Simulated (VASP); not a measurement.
Write the native input for VASP 6.6.1 that does the following.

```
Task                   : single point
Functional             : r2SCAN
Potentials or basis    : VASP PAW PBE potentials, release 64 (Mn_pv)
Cutoff                 : 520 eV
k mesh                 : 14 × 14 × 4
Occupations            : fermi-dirac, width 0.1 eV
Spin                   : no spin polarisation
Dipole correction      : no
Further INCAR settings : ALGO = Normal; EDIFF = 1e-07; NBANDS = 34
```

Crystal: Mn.

```xyz
4
Lattice="2.4596 0.0000 0.0000 -1.2298 2.1301 0.0000 0.0000 0.0000 7.9580" Properties=species:S:1:pos:R:3 pbc="T T T"
Mn    1.2298    2.1301    0.0000
Mn    2.4596    0.0000    3.9790
Mn    0.0000    1.4201    1.9895
Mn    1.2298    0.7100    5.9685
```

This isn't the form of Mn at room conditions, which is a 58-atom cubic cell.

These files were run (other wordings do the same):

POSCAR

```
Mn
1.0
    2.4596328281      0.0000000000      0.0000000000
   -1.2298164140      2.1301045132      0.0000000000
    0.0000000000      0.0000000000      7.9579876579
Mn
4
Direct
    1.0000000000      1.0000000000      0.0000000000
    1.0000000000      0.0000000000      0.5000000000
    0.3333333333      0.6666666667      0.2500000000
    0.6666666667      0.3333333333      0.7500000000
```

INCAR.step1

```
SYSTEM = Mn
PREC     = Accurate       ! precision mode
ENCUT    = 520            ! plane-wave cutoff, eV
ISMEAR   = -1             ! smearing method
SIGMA    = 0.1            ! smearing width, eV
LREAL    = .False.        ! projectors in reciprocal space
LASPH    = .True.         ! aspherical terms in the spheres
NELM     = 60             ! most SCF steps
NBANDS   = 34             ! bands
GGA      = PE             ! functional
ALGO     = Normal         ! electronic algorithm
EDIFF    = 1E-4           ! SCF threshold, eV
LWAVE    = .True.         ! write WAVECAR
LCHARG   = .False.        ! write CHGCAR
```

INCAR.step2

```
SYSTEM = Mn
PREC     = Accurate       ! precision mode
ENCUT    = 520            ! plane-wave cutoff, eV
EDIFF    = 1E-7           ! SCF threshold, eV
ISMEAR   = -1             ! smearing method
SIGMA    = 0.1            ! smearing width, eV
LREAL    = .False.        ! projectors in reciprocal space
LASPH    = .True.         ! aspherical terms in the spheres
NELM     = 60             ! most SCF steps
ALGO     = Normal         ! electronic algorithm
ISIF     = 2              ! what is computed and relaxed
LWAVE    = .False.        ! write WAVECAR
LCHARG   = .False.        ! write CHGCAR
METAGGA  = R2SCAN         ! meta-GGA
LMIXTAU  = .True.       
NBANDS   = 34             ! bands
ISTART   = 1
```

KPOINTS

```
regular mesh
0
Gamma
  14 14 4
  0 0 0
```

Potentials or basis: VASP PAW PBE potentials, release 64 (Mn_pv).

The run is started by

```bash
$ cat potpaw_PBE.64/Mn_pv/POTCAR > POTCAR
$ cp INCAR.step1 INCAR
$ mpirun -np 1 vasp_std > vasp.out
$ cp INCAR.step2 INCAR
$ mpirun -np 1 vasp_std > vasp.out
```

Results of the run:

The pressure is 0.3 GPa. The band gap on the k mesh is zero (bands 26 and 27 overlap by 2.17 eV).

Caveat: the PAW data sets were made with another functional, which shifts forces and pressure a little; the run has no spin polarisation.

It took 3.7 min on 1 thread of Intel(R) Xeon(R) 6975P-C (Granite Rapids), with other jobs on the host, peak memory 0.2 GiB.
